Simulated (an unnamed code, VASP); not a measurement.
AlNi: VASP beside the unnamed code

```xyz
2
Lattice="2.8810 0.0000 0.0000 0.0000 2.8810 0.0000 0.0000 0.0000 2.8810" Properties=species:S:1:pos:R:3 pbc="T T T"
Al    0.0000    0.0000    0.0000
Ni    1.4405    1.4405    1.4405
```

Alike in both runs: task relaxation of cell and atoms; functional r2SCAN; k mesh 14 × 14 × 14; occupations gaussian, width 0.1 eV; collinear spin.

|  | VASP | unnamed code |
| --- | --- | --- |
| version | VASP 6.6.1 | unnamed code |
| potentials or method | VASP PAW PBE potentials, release 64 (Al, Ni) | scalar-relativistic, plane waves, PAW |
| plane-wave cutoff (eV) | 600 | 500 |
| valence electrons in the cell | 13 | 21 |

VASP gave:

* gap on the k mesh at the Fermi level, each at its own relaxed structure (eV): none
* net moment per atom (μB): 0.00
* relaxed volume (Å³/atom): 11.72
* relaxed length of the cell vector where the two differ most in proportion (Å): 2.862

Question: What did the unnamed code give for the same quantities?

Answer: gap on the k mesh at the Fermi level, each at its own relaxed structure (eV): none; net moment per atom (μB): 0.00; relaxed volume (Å³/atom): 11.74; relaxed length of the cell vector where the two differ most in proportion (Å): 2.863.

VASP's potentials were made for PBE, not for r2SCAN. A gap of «none» marks a metal or a gap that the smearing closes. VASP's potentials hold 13 valence electrons a cell and the unnamed code's 21, so a difference there can come from the potentials and not from the codes. The unnamed code's warnings: seeded moment not kept.

How long it took:

|  | VASP | unnamed code |
| --- | --- | --- |
| wall time | not given | 85 s |
| run on | 1 core | 1 thread |
| processor | Intel Xeon 8259CL | Arm Neoverse V1 |
| launch command | `mpirun -np 1 vasp_std > vasp.out` | `dft run input.yaml --threads 1 --pin off --max-ram 2560MiB --backend cpu --events-out ev --progress --plain --runs-dir out` |

Each time is that of a single run on a host shared with other jobs, which can slow it. The unnamed code's time covers its whole relaxation, of 4 steps. The unnamed code was a development build.
